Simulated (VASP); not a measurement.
# Hf2SnTe2 (I4/mmm) in VASP: single point with PBE

Aim: the single point of Hf2SnTe2 with PBE.

Everything below comes from runs of VASP 6.6.1. Logs are shortened: lines on timing, memory, paths and dates and some standing lists are left out, and cuts for length are marked.

## (1) The cell of the first run

Symmetry: I4/mmm, No. 139, tetragonal system. Conventional cell: a = 5.150 Å, b = 5.150 Å, c = 10.514 Å, α = 90.00°, β = 90.00°, γ = 90.00°. Within 3.7 Å of Hf (site symmetry -4m2) lie 4 Te at 2.80 Å and 4 Hf at 3.64 Å and 4 Sn at 3.68 Å. Sn (site symmetry 4/mmm) has 8 Hf at 3.68 Å and 10 Te at 3.73 to 3.95 Å within 4.8 Å. Within 4.0 Å of Te (site symmetry 4mm) lie 4 Hf at 2.80 Å and 1 Te at 3.05 Å and 5 Sn at 3.73 to 3.95 Å.

## (2) Single point, PBE

INCAR reads:

```
  ALGO = Normal
  EDIFF = 1E-6
  ENCUT = 500
  GGA = PE
  GGA_COMPAT = False
  ISIF = 2
  ISMEAR = 0
  LASPH = True
  LCHARG = True
  LELF = True
  LREAL = False
  LVHAR = True
  LWAVE = False
  NBANDS = 31
  NELM = 120
  PREC = Accurate
  SIGMA = 0.1
```

KPOINTS reads:

```
k-points
0
Gamma
  10 10 10
```

POSCAR reads:

```
Hf2SnTe2
1.0
   -2.5748901122      2.5748901122      5.2570860818
    2.5748901122     -2.5748901122      5.2570860818
    2.5748901122      2.5748901122     -5.2570860818
Hf Sn Te
2 1 2
Direct
    0.7500000000      0.2500000000      0.5000000000
    0.2500000000      0.7500000000      0.5000000000
    0.0000000000      0.0000000000      0.0000000000
    0.3550587380      0.3550587380      0.0000000000
    0.6449412620      0.6449412620      0.0000000000
```

Potentials or basis: VASP PAW PBE potentials, release 64 (Hf_pv, Sn_d, Te).

Started as:

```console
$ cat potpaw_PBE.64/Hf_pv/POTCAR potpaw_PBE.64/Sn_d/POTCAR potpaw_PBE.64/Te/POTCAR > POTCAR
$ mpirun -np 1 vasp_std > vasp.out
```

OUTCAR:

```text
EDIFF = 1E-6
   ENCUT = 500
   GGA = PE
   ISIF = 2
   ISMEAR = 0
   LASPH = True
   LREAL = False
   NELM = 120
   PREC = Accurate

 ion  position               nearest neighbor table
   1  0.750  0.250  0.500-   4 2.80   5 2.80   4 2.80   5 2.80   2 3.64   2 3.64   2 3.64   2 3.64
                             3 3.68   3 3.68   3 3.68   3 3.68
   2  0.250  0.750  0.500-   4 2.80   5 2.80   4 2.80   5 2.80   1 3.64   1 3.64   1 3.64   1 3.64
                             3 3.68   3 3.68   3 3.68   3 3.68
   3  0.000  0.000  0.000-   1 3.68   2 3.68   1 3.68   2 3.68   1 3.68   2 3.68   1 3.68   2 3.68

   4  0.355  0.355  0.000-   1 2.80   2 2.80   2 2.80   1 2.80   5 3.05
   5  0.645  0.645  0.000-   2 2.80   1 2.80   1 2.80   2 2.80   4 3.05

  LATTYP: Found a body centered tetragonal cell.
 ALAT       =     5.1497802244
 C/A-ratio  =     2.0416739561

  Lattice vectors:

 A1 = (  -2.5748901122,   2.5748901122,   5.2570860818)
 A2 = (   2.5748901122,  -2.5748901122,   5.2570860818)
 A3 = (   2.5748901122,   2.5748901122,  -5.2570860818)

Analysis of symmetry for initial positions (statically):
=====================================================================
 Subroutine PRICEL returns:
 Original cell was already a primitive cell.

 Routine SETGRP: Setting up the symmetry group for a
 body centered tetragonal supercell.

 Subroutine GETGRP returns: Found 16 space group operations
 (whereof 16 operations were pure point group operations)
 out of a pool of 16 trial point group operations.

The static configuration has the point symmetry D_4h.

Analysis of symmetry for dynamics (positions and initial velocities):
=====================================================================
 Subroutine PRICEL returns:
 Original cell was already a primitive cell.

 Routine SETGRP: Setting up the symmetry group for a
 body centered tetragonal supercell.

 Subroutine GETGRP returns: Found 16 space group operations
 (whereof 16 operations were pure point group operations)
 out of a pool of 16 trial point group operations.

The dynamic configuration has the point symmetry D_4h.

 Subroutine INISYM returns: Found 16 space group operations
 (whereof 16 operations are pure point group operations),
 and found     1 'primitive' translations

----------------------------------------------------------------------------------------

                                     Primitive cell
[... 97 lines left out ...]
   EDIFF  = 0.1E-05   stopping-criterion for ELM
   LREAL  =      F    real-space projection
   EDIFFG = 0.1E-04   stopping-criterion for IOM
   NSW    =      0    number of steps for IOM
   IBRION =     -1    ionic relax: 0-MD 1-quasi-New 2-CG
   NFREE  =      0    steps in history (QN), initial steepest desc. (CG)
   ISIF   =      2    stress and relaxation
   ISYM   =      2    0-nonsym 1-usesym 2-fastsym
   POTIM  = 0.5000    time-step for ionic-motion
   TEBEG  =    0.0;   TEEND  =   0.0 temperature during run
   PSTRESS=    0.0 pullay stress
   NELECT =      46.0000    total number of electrons
   NUPDOWN=      -1.0000    fix difference up-down
   EMIN   =  10.00;   EMAX   =-10.00  energy-range for DOS
   EFERMI =   0.00;   METHOD = LEGACY
   ISMEAR =     0;   SIGMA  =   0.10  broadening in eV -4-tet -1-fermi 0-gaus
   EFERMI_NEDOS =   21; number of points for ismear=-14 and -15
   IALGO  =     38    algorithm
   IMIX   =      4    mixing-type and parameters
     AMIX     =   0.40;   BMIX     =  1.00
     AMIX_MAG =   1.60;   BMIX_MAG =  1.00
  volume/ion in A,a.u.               =      27.88       188.17
  Fermi-wavevector in a.u.,A,eV,Ry     =   1.131236  2.137726 17.411311  1.279695
  Thomas-Fermi vector in A             =   2.267935
   LORBIT       =      0    0 simple, 1 ext, 2 COOP (PROOUT), +10 PAW based schemes
   GGA     = PE    functional components
   LHFCALC =     F    Hartree Fock is set to
   AEXX    =    0.0000 exact exchange contribution
   IVDW    =     0    specifies the selected vdW correction
   LEPSILON=     F    determine dielectric tensor
   LRPA    =     F    only Hartree local field effects (RPA)
 non-spin polarized calculation
 Gauss-broadening in eV      SIGMA  =   0.10
  energy-cutoff  :      500.00
  volume of cell :      139.42
 maximum number of plane-waves:      3579
   NGX = 23   NGY = 23   NGZ = 23

 number of electron      45.9999999 magnetization

 Free energy of the ion-electron system (eV)
  ---------------------------------------------------
  ext. energy  EPLUGINS =         0.00000000
  ---------------------------------------------------
  free energy    TOTEN  =       -30.43000489 eV

  energy without entropy =      -30.41593272  energy(sigma->0) =      -30.42296881

 E-fermi :   6.4815     XC(G=0): -10.0663

 val. band max:        6.4760062563   @ k =   0.5000   0.3000   0.1000
 cond. band min:       6.4829742016   @ k =   0.1000   0.1000  -0.0000
 fundamental gap:      0.0069679453
 Fermi energy:         6.4814713632

 k-point     1 :       0.0000    0.0000    0.0000
  band No.  band energies     occupation
      1     -25.2326      2.00000
      2     -25.2068      2.00000
      3     -25.1850      2.00000
      4     -25.1850      2.00000
      5     -25.0846      2.00000
      6     -25.0846      2.00000
[... 805 lines left out ...]
     30       9.3279      0.00000
     31       9.4906      0.00000

 [... further k-points ...]

------------------------ aborting loop because EDIFF is reached ----------------------------------------

  FORCE on cell =-STRESS in cart. coord.  units (eV):
  Direction    XX          YY          ZZ          XY          YZ          ZX
  --------------------------------------------------------------------------------------
  -------------------------------------------------------------------------------------
  Total       -0.2035364     -0.2035364     -0.1241609      0.0000000     -0.0000000      0.0000000
  in kB       -2.3390002     -2.3390002     -1.4268321      0.0000000     -0.0000000      0.0000000
  external PRESSURE =      -2.0349442 kB  Pullay stress =       0.0000000 kB

 VOLUME and BASIS-vectors are now :
 -----------------------------------------------------------------------------
  energy-cutoff  :      500.00
  volume of cell :      139.42
      direct lattice vectors                 reciprocal lattice vectors
    -2.574890112  2.574890112  5.257086082     0.000000000  0.194183044  0.095109723
     2.574890112 -2.574890112  5.257086082     0.194183044  0.000000000  0.095109723
     2.574890112  2.574890112 -5.257086082     0.194183044  0.194183044  0.000000000

 POSITION                                       TOTAL-FORCE (eV/Angst)
 -----------------------------------------------------------------------------------
      0.00000      2.57489      2.62854         0.000000      0.000000     -0.000000
      2.57489      0.00000      2.62854         0.000000      0.000000     -0.000000
      0.00000      0.00000      0.00000         0.000000      0.000000     -0.000000
      0.00000      0.00000      3.73315        -0.000000     -0.000000     -0.018928
      0.00000      0.00000      6.78102         0.000000      0.000000      0.018928
 -----------------------------------------------------------------------------------
    total drift:                                0.000000     -0.000000      0.000000

  FREE ENERGIE OF THE ION-ELECTRON SYSTEM (eV)
  ---------------------------------------------------
  free  energy   TOTEN  =       -30.4300048918 eV

  energy  without entropy=      -30.4159327240  energy(sigma->0) =      -30.42296881
```

OSZICAR:

```text
N       E                     dE             d eps       ncg     rms          rms(c)
DAV:   1     0.326437183394E+03    0.32644E+03   -0.21413E+04  6361   0.150E+03
DAV:   2     0.637199375375E+01   -0.32007E+03   -0.30598E+03  6458   0.403E+02
DAV:   3    -0.299226862559E+02   -0.36295E+02   -0.34467E+02  7861   0.111E+02
DAV:   4    -0.316216819493E+02   -0.16990E+01   -0.16693E+01  8013   0.236E+01
DAV:   5    -0.316862581817E+02   -0.64576E-01   -0.64479E-01  9359   0.488E+00    0.508E+01
DAV:   6    -0.305529173255E+02    0.11333E+01   -0.33219E+00  7807   0.599E+00    0.320E+01
DAV:   7    -0.304367997962E+02    0.11612E+00   -0.90413E-01  7900   0.522E+00    0.396E+00
DAV:   8    -0.304352414621E+02    0.15583E-02   -0.11466E-01  8607   0.163E+00    0.154E+00
DAV:   9    -0.304304163874E+02    0.48251E-02   -0.13103E-02  7955   0.652E-01    0.471E-01
DAV:  10    -0.304299955109E+02    0.42088E-03   -0.35928E-03  8333   0.281E-01    0.112E-01
DAV:  11    -0.304300044494E+02   -0.89385E-05   -0.43716E-04  7529   0.102E-01    0.721E-02
DAV:  12    -0.304300066266E+02   -0.21772E-05   -0.26820E-05  8201   0.290E-02    0.498E-02
DAV:  13    -0.304300046903E+02    0.19364E-05   -0.45689E-06  6771   0.118E-02    0.178E-02
DAV:  14    -0.304300048918E+02   -0.20154E-06   -0.57068E-07  5206   0.429E-03
   1 F= -.30430005E+02 E0= -.30422969E+02  d E =-.140722E-01
```

Run time: 8.7 min. Hardware: 1 thread of Oxide Virtual Turin-like, shared host; peak memory 0.57 GiB.

Results:

| Quantity | Value |
| --- | --- |
| Free energy | -30.4300 eV |
| Pressure | -0.2 GPa |
| Largest force | 0.019 eV/Å |
| Band gap on the k mesh | zero (bands 23 and 24 overlap by 1.22 eV) |

Forces on the atoms (eV/Å):
```
Hf   0.000  0.000  0.000
Hf   0.000  0.000  0.000
Sn   0.000  0.000  0.000
Te   0.000  0.000 -0.019
Te   0.000  0.000  0.019
```

Stress tensor (GPa, compression positive):
```
-0.23  0.00  0.00
 0.00 -0.23  0.00
 0.00  0.00 -0.14
```

Caveat: spin-orbit coupling is left out, which moves the levels of the heavy elements.
